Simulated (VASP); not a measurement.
# Si3N (P6/mmm) in VASP: further runs, part 2 of 2

VASP 6.6.1. Earlier steps stand in the parts before.

## (4) Relaxation of cell and atoms, PBE

INCAR

```
SYSTEM = Si3N
ALGO = Normal
EDIFF = 1E-7
EDIFFG = -0.04
ENCUT = 600
GGA = PE
GGA_COMPAT = .False.
IBRION = 2
ISIF = 3
ISMEAR = 0
LASPH = .True.
LCHARG = .False.
LREAL = .False.
LWAVE = .False.
NELM = 120
NELMIN = 4
NSW = 90
PREC = Accurate
SIGMA = 0.1
```

KPOINTS

```
k-points
0
Gamma
  6 6 4
  0 0 0
```

POSCAR

```
Si3N
1.0
    3.8980267398      0.0000000000      0.0000000000
   -1.9490133699      3.3757901813      0.0000000000
    0.0000000000      0.0000000000      4.1139627214
Si N
3 1
Direct
    0.0000000000      0.0000000000      0.5000000000
    0.3333333333      0.6666666667      0.0000000000
    0.6666666667      0.3333333333      0.0000000000
    0.0000000000      0.0000000000      0.0000000000
```

Potentials or basis: VASP PAW PBE potentials, release 64 (Si, N).

Started as:

```
$ cat potpaw_PBE.64/Si/POTCAR potpaw_PBE.64/N/POTCAR > POTCAR
$ mpirun -np 1 vasp_std > vasp.out
```

OUTCAR:

```text
SYSTEM = Si3N
   EDIFF = 1E-7
   EDIFFG = -0.04
   ENCUT = 600
   GGA = PE
   IBRION = 2
   ISIF = 3
   ISMEAR = 0
   LASPH = .True.
   LREAL = .False.
   NELM = 120
   NELMIN = 4
   NSW = 90
   PREC = Accurate

 ion  position               nearest neighbor table
   1  0.000  0.000  0.500-   4 2.06   4 2.06   2 3.05   2 3.05   3 3.05   3 3.05   3 3.05   3 3.05
                             2 3.05   2 3.05   3 3.05   3 3.05   2 3.05   2 3.05
   2  0.333  0.667  0.000-   4 2.25   3 2.25   3 2.25   4 2.25   4 2.25   3 2.25   1 3.05   1 3.05
                             1 3.05   1 3.05   1 3.05   1 3.05
   3  0.667  0.333  0.000-   2 2.25   4 2.25   2 2.25   4 2.25   4 2.25   2 2.25   1 3.05   1 3.05
                             1 3.05   1 3.05   1 3.05   1 3.05
   4  0.000  0.000  0.000-   1 2.06   1 2.06   3 2.25   2 2.25   3 2.25   2 2.25   3 2.25   2 2.25

  LATTYP: Found a hexagonal cell.
 ALAT       =     3.8980267398
 C/A-ratio  =     1.0553962289

  Lattice vectors:

 A1 = (   3.8980267398,   0.0000000000,   0.0000000000)
 A2 = (  -1.9490133699,   3.3757901813,   0.0000000000)
 A3 = (   0.0000000000,   0.0000000000,   4.1139627214)

Analysis of symmetry for initial positions (statically):
=====================================================================
 Subroutine PRICEL returns:
 Original cell was already a primitive cell.

 Routine SETGRP: Setting up the symmetry group for a
 hexagonal supercell.

 Subroutine GETGRP returns: Found 24 space group operations
 (whereof 24 operations were pure point group operations)
 out of a pool of 24 trial point group operations.

[... 292 lines left out ...]
      8       6.1175      2.00000
      9      12.8636      0.00000
     10      14.4458      0.00000
     11      14.4458      0.00000
     12      15.4918      0.00000
[... 286 lines left out ...]
 k-point    21 :       0.3333    0.3333    0.5000
  band No.  band energies     occupation
      1      -8.2087      2.00000
      2      -2.2706      2.00000
      3       1.6101      2.00000
      4       1.6101      2.00000
      5       5.0682      2.00000
      6       5.0682      2.00000
      7       7.4196      2.00000
      8       7.4196      2.00000
      9       8.8562      2.00000
     10      10.7298      0.00000
     11      12.7149      0.00000
     12      12.7149      0.00000

[... ionic steps 4 to 13 ...]

--------------------------------------- Ionic step       14  -------------------------------------------

 number of electron      17.0000000 magnetization

------------------------ aborting loop because EDIFF is reached ----------------------------------------
[... 71 lines left out ...]
--------------------------------------- Ionic step       16  -------------------------------------------

 number of electron      17.0000000 magnetization

 Free energy of the ion-electron system (eV)
  ---------------------------------------------------
  ext. energy  EPLUGINS =         0.00000000
  ---------------------------------------------------
  free energy    TOTEN  =       -20.63515874 eV

  energy without entropy =      -20.62537978  energy(sigma->0) =      -20.63026926

 E-fermi :   7.1376     XC(G=0): -10.4522

 val. band max:        7.1340594274   @ k =   0.3333   0.1667   0.5000
 cond. band min:       7.1938086425   @ k =   0.1667   0.0000   0.2500
 fundamental gap:      0.0597492151
 Fermi energy:         7.1376090476

 k-point     1 :       0.0000    0.0000    0.0000
  band No.  band energies     occupation
      1     -10.1576      2.00000
      2      -2.0145      2.00000
      3      -0.2172      2.00000
      4       1.3022      2.00000
      5       1.3022      2.00000
      6       3.9745      2.00000
      7       4.4596      2.00000
      8       4.4596      2.00000
      9       5.8138      2.00000
     10       9.0911      0.00000
     11      11.2944      0.00000
     12      11.2944      0.00000
[... 329 lines left out ...]
  FREE ENERGIE OF THE ION-ELECTRON SYSTEM (eV)
  ---------------------------------------------------
  free  energy   TOTEN  =       -20.6351587362 eV

  energy  without entropy=      -20.6253797826  energy(sigma->0) =      -20.63026926

 reached required accuracy - stopping structural energy minimisation
```

OSZICAR:

```text
N       E                     dE             d eps       ncg     rms          rms(c)
DAV:   1     0.464591053183E+02    0.46459E+02   -0.76432E+03   504   0.135E+03
DAV:   2    -0.164073758167E+02   -0.62866E+02   -0.58049E+02   700   0.189E+02
DAV:   3    -0.207965415828E+02   -0.43892E+01   -0.39031E+01   676   0.498E+01
[... 176 lines left out ...]
DAV:   1    -0.206352106614E+02   -0.18031E-03   -0.19977E-03   548   0.379E-01    0.408E-02
DAV:   2    -0.206351693200E+02    0.41341E-04   -0.11793E-04   608   0.108E-01    0.197E-02
DAV:   3    -0.206351611432E+02    0.81768E-05   -0.18651E-05   564   0.365E-02    0.100E-02
DAV:   4    -0.206351587466E+02    0.23966E-05   -0.49491E-06   576   0.160E-02    0.249E-03
DAV:   5    -0.206351587362E+02    0.10443E-07   -0.80950E-07   536   0.760E-03
  16 F= -.20635159E+02 E0= -.20630269E+02  d E =-.128412E-03
```

CONTCAR:

```text
Si3N
   1.00000000000000
     4.5544580236553305    0.0000000000000000    0.0000000000000000
    -2.2772290118276652    3.9442763489587187    0.0000000000000000
    -0.0000000000000000   -0.0000000000000000    3.3800851764505149
  Si              N
     3     1
Direct
     0.0000000000000000    1.0000000000000000    0.5000000000000000
     0.3333333332999970    0.6666666667000030    1.0000000000000000
     0.6666666667000030    0.3333333332999970    0.0000000000000000
     0.0000000000000000    0.0000000000000000    0.0000000000000000

  0.00000000E+00  0.00000000E+00  0.00000000E+00
  0.00000000E+00  0.00000000E+00  0.00000000E+00
  0.00000000E+00  0.00000000E+00  0.00000000E+00
  0.00000000E+00  0.00000000E+00  0.00000000E+00
```

It took 2.9 min on 1 thread of Intel Xeon (Emerald Rapids), shared host; peak memory 0.19 GiB.

What came out:

```yaml
Free_energy: -20.6352 eV
Relaxed_volume: 15.18 Å³/atom
Relaxed_cell: a = 4.554 Å, b = 4.554 Å, c = 3.380 Å, α = 90.00°, β = 90.00°, γ = 120.00°
Space_group_after_relaxing_to_0.1_Å: P6/mmm (No. 191)
Pressure_after_relaxing: 0.0 GPa
Band_gap_on_the_k_mesh: zero (an odd number of electrons rules out a gap without spin polarisation)
```

Final structure:
```cif
data_structure
_symmetry_space_group_name_H-M 'P 1'
_symmetry_Int_Tables_number 1
_cell_length_a 4.5545
_cell_length_b 4.5545
_cell_length_c 3.3801
_cell_angle_alpha 90.000
_cell_angle_beta 90.000
_cell_angle_gamma 120.000
_cell_volume 60.72
loop_
_atom_site_label
_atom_site_type_symbol
_atom_site_fract_x
_atom_site_fract_y
_atom_site_fract_z
_atom_site_occupancy
Si1 Si 0.00000 0.00000 0.50000 1
Si2 Si 0.33333 0.66667 0.00000 1
Si3 Si 0.66667 0.33333 0.00000 1
N1 N 0.00000 0.00000 0.00000 1
```

Levels at points of the mesh, in eV from the Fermi level:
| k point | band 6 | band 7 | band 8 | band 9 | band 10 | band 11 | band 12 |
| --- | --- | --- | --- | --- | --- | --- | --- |
| (0.00, 0.00, 0.00) | -3.16 | -2.68 | -2.68 | -1.32 | 1.95 | 4.16 | 4.16 |
| (0.50, 0.00, 0.00) | -1.92 | -1.81 | 0.23 | 1.83 | 2.09 | 3.31 | 4.13 |
| (0.00, 0.00, 0.50) | -3.45 | -1.45 | -1.45 | -1.36 | 0.18 | 0.18 | 1.41 |
| (0.50, 0.00, 0.50) | -4.53 | -1.69 | -1.21 | -0.78 | 0.90 | 2.28 | 2.54 |

Caveat: the k points lie up to 0.46 Å⁻¹ apart in the final cell, too coarse for converged energies and pressures of a metal; a cell axis changed by over 15 % at a fixed basis, so the end point is rough; an odd number of electrons without spin polarisation forces a metal; a magnetic or distorted state may lie lower.

## (5) The runs side by side

```csv
task,spin,cell,k mesh,gap on the mesh (eV),pressure (GPa)
single point,"collinear, ferromagnetic start","a = 3.898, b = 3.898, c = 4.114 Å, angles 90.0, 90.0, 120.0°, 4 atoms",6 × 6 × 4,none,12.7
single point,off,"a = 4.586, b = 4.586, c = 3.374 Å, angles 90.0, 90.0, 120.0°, 4 atoms",6 × 6 × 6,none,-0.2
relaxation of cell and atoms,off,"relaxed from a = 3.898, b = 3.898, c = 4.114 Å, angles 90.0, 90.0, 120.0°, 4 atoms",6 × 6 × 4,none,0.0
```

Alike in all rows: level PBE; potentials or basis VASP PAW PBE potentials, release 64 (Si, N); cutoff (eV) 600; smearing gaussian 0.1 eV.

Caveats: some runs use coarse meshes; an odd number of electrons without spin polarisation forces a metal (at least some runs); a magnetic or distorted state may lie lower (at least some runs); a cell axis changed by over 15 % at a fixed basis, so the end point is rough (at least some runs).

Total energies depend on the potentials used, so only differences within one code and one set of settings carry meaning.

The gap in the log of VASP goes by the Fermi energy; the results here count the filled bands.